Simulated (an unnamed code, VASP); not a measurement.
**Two plane-wave programs on Ru**

```xyz
2
Lattice="2.6730 0.0000 0.0000 -1.3365 2.3149 0.0000 0.0000 0.0000 4.2281" Properties=species:S:1:pos:R:3 pbc="T T T"
Ru    0.0000    1.5432    1.0570
Ru    1.3365    0.7716    3.1711
```

Alike in both runs: functional LDA; k mesh 9 × 9 × 6; occupations gaussian, width 0.1 eV; no spin polarisation.

The unnamed code relaxed the structure, and its values are those at the end. VASP's run is a single point on that final structure, the one shown.

|  | VASP | unnamed code |
| --- | --- | --- |
| version | VASP 6.6.1 | unnamed code |
| potentials or method | VASP PAW LDA potentials, release 64 (Ru_pv), cutoff 520 eV | scalar-relativistic, plane waves, PAW |
| valence electrons in the cell | 28 | 32 |

|  | VASP | unnamed code | unnamed code less VASP |
| --- | --- | --- | --- |
| gap on the k mesh at the Fermi level (eV) | none | none | - |
| pressure (GPa) | 0.9 | 0.0 | -0.92 |

LDA's correlation is that of Perdew and Zunger in VASP and of Perdew and Wang (1992) in the unnamed code. A gap of «none» marks a metal or a gap that the smearing closes. VASP's potentials hold 28 valence electrons a cell and the unnamed code's 32, so a difference there can come from the potentials and not from the codes.

Run times:

- unnamed code: 13 s of wall time on 3 threads of an Intel Xeon at 2.6 GHz (Ice Lake), started by `dft run input.yaml --threads 3 --pin off --max-ram 6144MiB --backend cpu --events-out ev --progress --plain --runs-dir out`.

Each time is that of a single run on a shared host, so it is rough. The unnamed code's time covers its whole relaxation, of 5 steps. The unnamed code was a development build.
